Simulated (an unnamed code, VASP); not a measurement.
**Two plane-wave programs on Fe3Co**

```
Fe Co
1.0
     4.02358    0.00000    0.00000
     0.00000    4.02358    0.00000
     0.00000    0.00000    2.82771
Fe Co
3 1
Direct
  0.50000 0.50000 0.00000
  0.50000 0.00000 0.50000
  0.00000 0.50000 0.50000
  0.00000 0.00000 0.00000
```

Alike in both runs: task single point; functional r2SCAN; k mesh 6 × 6 × 10; occupations gaussian, width 0.1 eV; collinear spin.

|  | VASP | unnamed code |
| --- | --- | --- |
| version | VASP 6.6.1 | unnamed code |
| potentials or method | VASP PAW PBE potentials, release 64 (Fe, Co) | scalar-relativistic, plane waves, PAW |
| plane-wave cutoff (eV) | 520 | 500 |
| valence electrons in the cell | 33 | 65 |

```tsv
	VASP	unnamed code	unnamed code less VASP
gap on the k mesh at the Fermi level (eV)	none	none	-
pressure (GPa)	-0.3	-0.1	+0.22
traceless stress, the component that is largest in VASP (GPa)	0.06	0.04	-0.013
net moment per atom (μB)	2.42	2.42	+0.003
size of the moment on the site where the two differ most (μB)	1.80	1.91	+0.108
```

VASP's potentials were made for PBE, not for r2SCAN. Site moments also hang on the region over which each program counts them. A gap of «none» marks a metal or a gap that the smearing closes. VASP's potentials hold 33 valence electrons a cell and the unnamed code's 65, so a difference there can come from the potentials and not from the codes. The unnamed code's warnings: stability check not made.

Run times:

|  | VASP | unnamed code |
| --- | --- | --- |
| wall time | not given | 35 s |
| run on | 1 core | 1 thread |
| processor | AMD EPYC 9R45 (Zen 5) | Intel Xeon 6975P-C (Granite Rapids) |
| launch command | `mpirun -np 1 vasp_std > vasp.out` | `dft run input.yaml --threads 1 --pin off --max-ram 2560MiB --backend cpu --events-out ev --progress --plain --runs-dir out` |

Each run was timed once on a shared host, so it is rough. A run may also have computed things that aren't shown. The unnamed code was a development build.
